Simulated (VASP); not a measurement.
**K7Cl8 (a cell with a defect): single point with PBEsol**

K7Cl8 (a cell with a defect):

```
CELL_PARAMETERS angstrom
0.00000 6.27473 6.27473
6.27473 0.00000 6.27473
6.27473 6.27473 0.00000
ATOMIC_POSITIONS crystal
K 0.13102 0.98285 0.06381
K 0.83436 0.64662 0.15849
K 0.82335 0.97866 0.73770
K 0.24552 0.24534 0.12717
K 0.71147 0.81551 0.43212
K 0.45331 0.65883 0.93620
K 0.26132 0.49338 0.60084
Cl 0.07294 0.68382 0.30857
Cl 0.40827 0.06184 0.73756
Cl 0.37628 0.80264 0.29200
Cl 0.19461 0.76065 0.80286
Cl 0.88600 0.26772 0.26360
Cl 0.69436 0.37696 0.68578
Cl 0.62997 0.12802 0.04238
Cl 0.85695 0.52196 0.83042
```

| Item | Value |
| --- | --- |
| Program | VASP 6.6.1 |
| Task | single point |
| Functional | PBEsol |
| Potentials or basis | VASP PAW PBE potentials, release 64 (K_sv, Cl) |
| Cutoff | 520 eV |
| k mesh | 1 × 1 × 1 |
| Occupations | fermi-dirac, width 0.05 eV |
| Spin | no spin polarisation |

```yaml
Pressure: 1.6 GPa
Largest_force: 1.971 eV/Å
Band_gap_on_the_k_mesh: zero (an odd number of electrons rules out a gap without spin polarisation)
```

Forces in eV/Å, atoms in the order of the input:
```
K    0.768 -1.217  0.749
K   -0.372 -0.377 -0.151
K   -0.309 -0.456  0.209
K   -0.157  0.402  0.381
K    1.580 -0.460 -0.797
K   -0.168  1.208  0.137
K   -0.038  0.073 -0.025
Cl  -1.211  0.980 -1.208
Cl  -0.424  0.156  0.838
Cl  -0.109  0.195  0.802
Cl  -0.007 -0.836 -0.906
Cl   0.230 -0.015 -0.692
Cl  -0.153 -0.607  0.260
Cl   0.018  0.797 -0.080
Cl   0.352  0.157  0.484
```

Stress tensor (GPa, compression positive):
```
 1.08  0.10 -0.68
 0.10  1.35  0.23
-0.68  0.23  2.45
```

Levels at points of the mesh, in eV from the Fermi level:
```
           k point  band 57  band 58  band 59  band 60  band 61  band 62  band 63  band 64
(0.00, 0.00, 0.00)    -0.55    -0.38    -0.16    -0.01     3.99     5.98     6.11     6.26
```

It took 96 s on 1 thread of Intel(R) Xeon(R) Platinum 8488C (Sapphire Rapids), on a shared host, peak memory 0.62 GiB.

Caveat: the k points lie up to 0.87 Å⁻¹ apart, too coarse for converged energies and pressures of a metal; the atoms stand as in a frame of molecular dynamics; the PAW data sets were made with another functional, which shifts forces and pressure a little; an odd number of electrons without spin polarisation forces a metal; a magnetic or distorted state may lie lower.
